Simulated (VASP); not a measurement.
# WF2 (Fm-3m) in VASP: further runs

Runs on WF2. Level: PBE+U. Tasks: single point, relaxation of cell and atoms.

All numbers are computed with VASP 6.6.1; they aren't measurements. Logs are shortened: lines on timing, memory, paths and dates and some standing lists are left out, and cuts for length are marked.

## 1. The cell of the first run

The structure is cubic, space group Fm-3m (No. 225). Conventional cell: a = 5.653 Å, b = 5.653 Å, c = 5.653 Å, α = 90.00°, β = 90.00°, γ = 90.00°. Within 3.2 Å of W (site symmetry m-3m) lie 8 F at 2.45 Å. F (site symmetry -43m) has 4 W at 2.45 Å and 6 F at 2.83 Å within 3.2 Å.

## 2. Single point, PBE+U, collinear spin

The input, INCAR:

```
SYSTEM = WF2
PREC = Accurate
ENCUT = 520
EDIFF = 1E-7
ISMEAR = 0
SIGMA = 0.02
LREAL = .FALSE.
LASPH = .TRUE.
NELM = 150
ALGO = Normal
ISIF = 2
LWAVE = .FALSE.
LCHARG = .FALSE.
ISPIN = 2
MAGMOM = 2.5 0 0
LORBIT = 11
LMAXMIX = 4
LDAU = .TRUE.
LDAUTYPE = 2
LDAUL = 2 -1
LDAUU = 6.2 0
LDAUJ = 0 0
LDAUPRINT = 1
GGA = PE
NBANDS = 25
```

The input, KPOINTS:

```
regular mesh
0
G
  10 10 10
  0 0 0
```

The input, POSCAR:

```
WF2
1.0
    0.0000000000      2.8263362204      2.8263362204
    2.8263362204      0.0000000000      2.8263362204
    2.8263362204      2.8263362204      0.0000000000
W F
1 2
Direct
    0.0000000000      0.0000000000      0.0000000000
    0.2500000000      0.2500000000      0.2500000000
    0.7500000000      0.7500000000      0.7500000000
```

Potentials or basis: VASP PAW PBE potentials, release 64 (W_sv, F).

Run with:

```sh
$ cat potpaw_PBE.64/W_sv/POTCAR potpaw_PBE.64/F/POTCAR > POTCAR
$ mpirun -np 1 vasp_std > vasp.out
```

OUTCAR:

```text
SYSTEM = WF2
   PREC = Accurate
   ENCUT = 520
   EDIFF = 1E-7
   ISMEAR = 0
   LREAL = .FALSE.
   LASPH = .TRUE.
   NELM = 150
   ISIF = 2
   ISPIN = 2
   LORBIT = 11
   GGA = PE

 ion  position               nearest neighbor table
   1  0.000  0.000  0.000-   3 2.45   3 2.45   3 2.45   2 2.45   3 2.45   2 2.45   2 2.45   2 2.45

   2  0.250  0.250  0.250-   1 2.45   1 2.45   1 2.45   1 2.45
   3  0.750  0.750  0.750-   1 2.45   1 2.45   1 2.45   1 2.45

  LATTYP: Found a face centered cubic cell.
 ALAT       =     5.6526724408

  Lattice vectors:

 A1 = (   0.0000000000,   2.8263362204,   2.8263362204)
 A2 = (   2.8263362204,   0.0000000000,   2.8263362204)
 A3 = (   2.8263362204,   2.8263362204,   0.0000000000)

Analysis of symmetry for initial positions (statically):
=====================================================================
 Subroutine PRICEL returns:
 Original cell was already a primitive cell.

 Routine SETGRP: Setting up the symmetry group for a
 face centered cubic supercell.

 Subroutine GETGRP returns: Found 48 space group operations
 (whereof 48 operations were pure point group operations)
 out of a pool of 48 trial point group operations.

The static configuration has the point symmetry O_h .

Analysis of symmetry for dynamics (positions and initial velocities):
=====================================================================
 Subroutine PRICEL returns:
 Original cell was already a primitive cell.

 Routine SETGRP: Setting up the symmetry group for a
 face centered cubic supercell.

 Subroutine GETGRP returns: Found 48 space group operations
 (whereof 48 operations were pure point group operations)
 out of a pool of 48 trial point group operations.

The dynamic configuration has the point symmetry O_h .

Analysis of structural, dynamic, and magnetic symmetry:
=====================================================================
 Subroutine PRICEL returns:
 Original cell was already a primitive cell.

 Routine SETGRP: Setting up the symmetry group for a
 face centered cubic supercell.

 Subroutine GETGRP returns: Found 48 space group operations
 (whereof 48 operations were pure point group operations)
 out of a pool of 48 trial point group operations.

The overall configuration has the point symmetry O_h .

 Subroutine INISYM returns: Found 48 space group operations
 (whereof 48 operations are pure point group operations),
 and found     1 'primitive' translations

----------------------------------------------------------------------------------------

                                     Primitive cell

  volume of cell :      45.1545

  direct lattice vectors                    reciprocal lattice vectors
     0.000000000  2.826336220  2.826336220    -0.176907473  0.176907473  0.176907473
     2.826336220  0.000000000  2.826336220     0.176907473 -0.176907473  0.176907473
     2.826336220  2.826336220  0.000000000     0.176907473  0.176907473 -0.176907473

  length of vectors
     3.997043015  3.997043015  3.997043015     0.306412732  0.306412732  0.306412732

  position of ions in fractional coordinates (direct lattice)
     0.000000000  0.000000000  0.000000000
     0.250000000  0.250000000  0.250000000
     0.750000000  0.750000000  0.750000000

  ion indices of the primitive-cell ions
   primitive index   ion index
                 1           1
                 2           2
                 3           3

----------------------------------------------------------------------------------------

 KPOINTS: regular mesh

Automatic generation of k-mesh.
 Grid dimensions read from file:
 generate k-points for:   10   10   10
[... 70 lines left out ...]
   ISIF   =      2    stress and relaxation
   ISYM   =      2    0-nonsym 1-usesym 2-fastsym
   POTIM  = 0.5000    time-step for ionic-motion
   TEBEG  =    0.0;   TEEND  =   0.0 temperature during run
   PSTRESS=    0.0 pullay stress
   NELECT =      28.0000    total number of electrons
   NUPDOWN=      -1.0000    fix difference up-down
   EMIN   =  10.00;   EMAX   =-10.00  energy-range for DOS
   EFERMI =   0.00;   METHOD = LEGACY
   ISMEAR =     0;   SIGMA  =   0.02  broadening in eV -4-tet -1-fermi 0-gaus
   EFERMI_NEDOS =   21; number of points for ismear=-14 and -15
   IALGO  =     38    algorithm
   IMIX   =      4    mixing-type and parameters
     AMIX     =   0.40;   BMIX     =  1.00
     AMIX_MAG =   1.60;   BMIX_MAG =  1.00
  volume/ion in A,a.u.               =      15.05       101.57
  Fermi-wavevector in a.u.,A,eV,Ry     =   1.396027  2.638108 26.516261  1.948890
  Thomas-Fermi vector in A             =   2.519421
   LORBIT       =     11    0 simple, 1 ext, 2 COOP (PROOUT), +10 PAW based schemes
 LDA+U is selected, type is set to LDAUTYPE =  2
   angular momentum for each species LDAUL =     2   -1
   U (eV)           for each species LDAUU =   6.2  0.0
   J (eV)           for each species LDAUJ =   0.0  0.0
   GGA     = PE    functional components
   LHFCALC =     F    Hartree Fock is set to
   AEXX    =    0.0000 exact exchange contribution
   IVDW    =     0    specifies the selected vdW correction
   LEPSILON=     F    determine dielectric tensor
   LRPA    =     F    only Hartree local field effects (RPA)
 spin polarized calculation
 Gauss-broadening in eV      SIGMA  =   0.02
  energy-cutoff  :      520.00
  volume of cell :       45.15
 maximum number of plane-waves:      1243
 NGX is ok and might be reduce to    30

atom =   1  type =  1  l = 2

 onsite density matrix

spin component  1

  0.5507  0.0000 -0.0000  0.0000  0.0000
  0.0000  0.5507 -0.0000 -0.0000 -0.0000
 -0.0000 -0.0000  0.8279 -0.0000  0.0000
  0.0000 -0.0000 -0.0000  0.5507 -0.0000
  0.0000 -0.0000  0.0000 -0.0000  0.8279

spin component  2

  0.0307  0.0000  0.0000  0.0000 -0.0000
  0.0000  0.0307  0.0000  0.0000  0.0000
  0.0000  0.0000  0.0067  0.0000  0.0000
  0.0000  0.0000  0.0000  0.0307 -0.0000
 -0.0000  0.0000  0.0000 -0.0000  0.0067

 occupancies and eigenvectors

  o =  0.0067  v =  0.0000  0.0000  0.0000  0.0000  0.0000  0.0000 -0.0000 -0.9497  0.0000  0.3132      0.0000  0.0000  0.0000  0.0000  0.0000  0.0000  0.0000  0.0000  0.0000  0.0000
  o =  0.0067  v =  0.0000  0.0000  0.0000  0.0000  0.0000 -0.0000 -0.0000  0.3132  0.0000  0.9497      0.0000  0.0000  0.0000  0.0000  0.0000  0.0000  0.0000  0.0000  0.0000  0.0000
  o =  0.0307  v =  0.0000  0.0000  0.0000  0.0000  0.0000 -0.9998  0.0024 -0.0000  0.0174  0.0000      0.0000  0.0000  0.0000  0.0000  0.0000  0.0000  0.0000  0.0000  0.0000  0.0000
  o =  0.0307  v =  0.0000  0.0000  0.0000  0.0000  0.0000 -0.0023 -1.0000 -0.0000  0.0067 -0.0000      0.0000  0.0000  0.0000  0.0000  0.0000  0.0000  0.0000  0.0000  0.0000  0.0000
  o =  0.0307  v =  0.0000  0.0000  0.0000  0.0000  0.0000 -0.0174 -0.0066 -0.0000 -0.9998  0.0000      0.0000  0.0000  0.0000  0.0000  0.0000  0.0000  0.0000  0.0000  0.0000  0.0000
  o =  0.5507  v =  1.0000  0.0000  0.0000  0.0000  0.0000  0.0000  0.0000  0.0000  0.0000  0.0000      0.0000  0.0000  0.0000  0.0000  0.0000  0.0000  0.0000  0.0000  0.0000  0.0000
  o =  0.5507  v =  0.0000 -0.1082  0.0000  0.9941 -0.0000  0.0000  0.0000  0.0000  0.0000  0.0000      0.0000  0.0000  0.0000  0.0000  0.0000  0.0000  0.0000  0.0000  0.0000  0.0000
  o =  0.5507  v =  0.0000  0.9941 -0.0000  0.1082 -0.0000  0.0000  0.0000  0.0000  0.0000  0.0000      0.0000  0.0000  0.0000  0.0000  0.0000  0.0000  0.0000  0.0000  0.0000  0.0000
  o =  0.8279  v =  0.0000  0.0000  0.9992  0.0000 -0.0407  0.0000  0.0000  0.0000  0.0000  0.0000      0.0000  0.0000  0.0000  0.0000  0.0000  0.0000  0.0000  0.0000  0.0000  0.0000
  o =  0.8279  v =  0.0000  0.0000  0.0407  0.0000  0.9992  0.0000  0.0000  0.0000  0.0000  0.0000      0.0000  0.0000  0.0000  0.0000  0.0000  0.0000  0.0000  0.0000  0.0000  0.0000

 number of electron      28.0000027 magnetization       3.9463293

 Free energy of the ion-electron system (eV)
  ---------------------------------------------------
  ext. energy  EPLUGINS =         0.00000000
  ---------------------------------------------------
  free energy    TOTEN  =       -13.80867443 eV

  energy without entropy =      -13.80825705  energy(sigma->0) =      -13.80846574

 E-fermi :   5.4373     XC(G=0): -10.1491

 val. band max:        5.4300613331   @ k =  -0.4000   0.4000   0.2000
 cond. band min:       5.4413315819   @ k =   0.5000   0.3000   0.0000
 fundamental gap:      0.0112702488
 Fermi energy:         5.4372846456

 spin component 1

 k-point     1 :       0.0000    0.0000    0.0000
  band No.  band energies     occupation
      1     -70.0197      1.00000
      2     -34.4925      1.00000
      3     -34.4925      1.00000
      4     -34.4925      1.00000
      5     -20.4202      1.00000
      6     -19.6616      1.00000
[... 1337 lines left out ...]
     24      22.3992      0.00000
     25      23.7094      0.00000

 [... further k-points ...]

------------------------ aborting loop because EDIFF is reached ----------------------------------------

  FORCE on cell =-STRESS in cart. coord.  units (eV):
  Direction    XX          YY          ZZ          XY          YZ          ZX
  --------------------------------------------------------------------------------------
  -------------------------------------------------------------------------------------
  Total       -0.4074478     -0.4074478     -0.4074478     -0.0000000     -0.0000000     -0.0000000
  in kB      -14.4570976    -14.4570976    -14.4570976     -0.0000000     -0.0000000     -0.0000000
  external PRESSURE =     -14.4570976 kB  Pullay stress =       0.0000000 kB

 VOLUME and BASIS-vectors are now :
 -----------------------------------------------------------------------------
  energy-cutoff  :      520.00
  volume of cell :       45.15
      direct lattice vectors                 reciprocal lattice vectors
     0.000000000  2.826336220  2.826336220    -0.176907473  0.176907473  0.176907473
     2.826336220  0.000000000  2.826336220     0.176907473 -0.176907473  0.176907473
     2.826336220  2.826336220  0.000000000     0.176907473  0.176907473 -0.176907473

 POSITION                                       TOTAL-FORCE (eV/Angst)
 -----------------------------------------------------------------------------------
      0.00000      0.00000      0.00000        -0.000000     -0.000000     -0.000000
      1.41317      1.41317      1.41317        -0.000000     -0.000000      0.000000
      4.23950      4.23950      4.23950         0.000000      0.000000      0.000000
 -----------------------------------------------------------------------------------
    total drift:                                0.000000     -0.000000      0.000000

  FREE ENERGIE OF THE ION-ELECTRON SYSTEM (eV)
  ---------------------------------------------------
  free  energy   TOTEN  =       -13.8086744262 eV

  energy  without entropy=      -13.8082570513  energy(sigma->0) =      -13.80846574

 total charge

# of ion       s       p       d       tot
------------------------------------------
    1        2.172   6.043   3.378  11.593
    2        1.754   4.294   0.000   6.048
    3        1.754   4.294   0.000   6.048
--------------------------------------------------
tot          5.681  14.631   3.378  23.690

 magnetization (x)

# of ion       s       p       d       tot
------------------------------------------
    1        0.072   0.025   3.173   3.269
    2        0.021  -0.028   0.000  -0.006
    3        0.021  -0.028   0.000  -0.006
--------------------------------------------------
tot          0.115  -0.031   3.173   3.257
```

Run time: 1.9 min. Hardware: 1 thread of Intel Xeon Platinum 8259CL at 2.50GHz (Skylake/Cascade Lake), shared host; peak memory 0.24 GiB.

What came out:

* Free energy: -13.8087 eV
* Pressure: -1.4 GPa
* Net moment: 3.95 μB per cell
* Site moments: W +3.27; F -0.01 μB
* Valence electrons inside the program's atomic spheres: W 11.59; F 6.05

Eigenvalues of the final occupation matrices:
```tsv
site	spin	trace	eigenvalues
site 1 d	1	3.31	0.55 0.55 0.55 0.83 0.83
site 1 d	2	0.11	0.01 0.01 0.03 0.03 0.03
```

Caveat: spin-orbit coupling is left out, which moves the levels of the heavy elements.

## 3. Relaxation of cell and atoms, PBE+U, collinear spin

This run uses another cell than the first one, of 12.83 Å³/atom.

The input, INCAR:

```
SYSTEM = WF2
ALGO     = Normal         ! electronic algorithm
EDIFF    = 1E-6           ! SCF threshold, eV
EDIFFG   = -0.01          ! ionic threshold
ENCUT    = 600            ! plane-wave cutoff, eV
GGA      = PE             ! functional
IBRION   = 2              ! ionic algorithm
ISIF     = 3              ! what is computed and relaxed
ISMEAR   = 0              ! smearing method
ISPIN    = 2              ! spin polarisation
LASPH    = .TRUE.         ! aspherical terms in the spheres
LCHARG   = .FALSE.        ! write CHGCAR
LDAU     = .TRUE.         ! DFT+U
LDAUJ    = 0 0          
LDAUL    = 2 -1           ! shell
LDAUPRINT= 1            
LDAUTYPE = 2            
LDAUU    = 6.2 0          ! U, eV
LMAXMIX  = 4              ! l up to which the mixer works
LORBIT   = 11             ! projections on sites
LREAL    = .FALSE.        ! projectors in reciprocal space
LWAVE    = .FALSE.        ! write WAVECAR
MAGMOM   = 2.5 0 0        ! initial moments
NELM     = 150            ! most SCF steps
NSW      = 80             ! ionic steps
PREC     = Accurate       ! precision mode
SIGMA    = 0.02           ! smearing width, eV
```

The input, KPOINTS:

```
k-points
0
G
  10 10 10
  0 0 0
```

The input, POSCAR:

```
WF2
1.0
    0.0000000000      2.6797043382      2.6797043382
    2.6797043382      0.0000000000      2.6797043382
    2.6797043382      2.6797043382      0.0000000000
W F
1 2
Direct
    0.0000000000      0.0000000000      0.0000000000
    0.2500000000      0.2500000000      0.2500000000
    0.7500000000      0.7500000000      0.7500000000
```

Potentials or basis: VASP PAW PBE potentials, release 64 (W_sv, F).

Run with:

```sh
$ cat potpaw_PBE.64/W_sv/POTCAR potpaw_PBE.64/F/POTCAR > POTCAR
$ mpirun -np 1 vasp_std > vasp.out
```

Run time: 3 min. Hardware: 1 thread of Intel Xeon Platinum 8259CL at 2.50GHz (Skylake/Cascade Lake), shared host; peak memory 0.24 GiB.

Results (log left out):

```
Free energy                                           : -13.8016 eV
Relaxed volume                                        : 14.82 Å³/atom
Relaxed cell                                          : a = 3.976 Å, b = 3.976 Å, c = 3.976 Å, α = 60.00°, β = 60.00°, γ = 60.00°
Space group after relaxing (to 0.1 Å)                 : Fm-3m (No. 225)
Energy gained by relaxing                             : 105.9 meV/atom
Ionic steps                                           : 3
Pressure after relaxing                               : 0.1 GPa
Net moment                                            : 3.95 μB per cell
Site moments                                          : W +3.27; F -0.00 μB
Valence electrons inside the program's atomic spheres : W 11.60; F 6.05
```

Step by step:
```
step  energy change (eV)  largest force (eV/Å)  pressure (GPa)  volume (Å³)
   1              0.0000                0.0000           19.39        38.48
   2             -0.2533                0.0000           -5.84        47.80
   3             -0.3176                0.0000            0.10        44.46
```

Final structure:
```yaml
crystal:
  lattice:
    - [0.00000, 2.81178, 2.81178]
    - [2.81178, 0.00000, 2.81178]
    - [2.81178, 2.81178, 0.00000]
  atoms:
    - { symbol: W, position: [0.00000, 0.00000, 0.00000] }
    - { symbol: F, position: [0.25000, 0.25000, 0.25000] }
    - { symbol: F, position: [0.75000, 0.75000, 0.75000] }
```

Levels at points of the mesh, in eV from the Fermi level:
Spin up:
```
           k point  band 12  band 13  band 14  band 15  band 16  band 17  band 18  band 19
(0.00, 0.00, 0.00)    -6.46    -3.43    -3.43    -2.36     0.66     0.66     0.66     8.13
(0.50, 0.00, 0.00)    -7.11    -3.09    -3.09    -1.22     0.24     0.24     2.21     3.18
(0.50, 0.50, 0.00)    -6.16    -3.29    -2.92    -1.42    -0.10    -0.10     3.23     4.58
```
Spin down:
```
           k point  band 8  band 9  band 10  band 11  band 12  band 13  band 14  band 15  band 16  band 17
(0.00, 0.00, 0.00)   -8.00   -8.00    -6.43    -6.43    -6.43    -0.79     3.44     3.44     5.15     5.15
(0.50, 0.00, 0.00)   -7.45   -7.45    -7.37    -7.03    -7.03     2.88     3.64     3.64     4.12     4.92
(0.50, 0.50, 0.00)   -7.84   -7.84    -6.46    -6.46    -6.14     2.17     3.28     4.49     4.90     4.90
```

Eigenvalues of the final occupation matrices:
| site | spin | trace | eigenvalues |
| --- | --- | --- | --- |
| site 1 d | 1 | 3.31 | 0.55 0.55 0.55 0.83 0.83 |
| site 1 d | 2 | 0.11 | 0.01 0.01 0.03 0.03 0.03 |

Caveat: the volume moved by over 15 % at a fixed basis, so the end points are rough; spin-orbit coupling is left out, which moves the levels of the heavy elements.
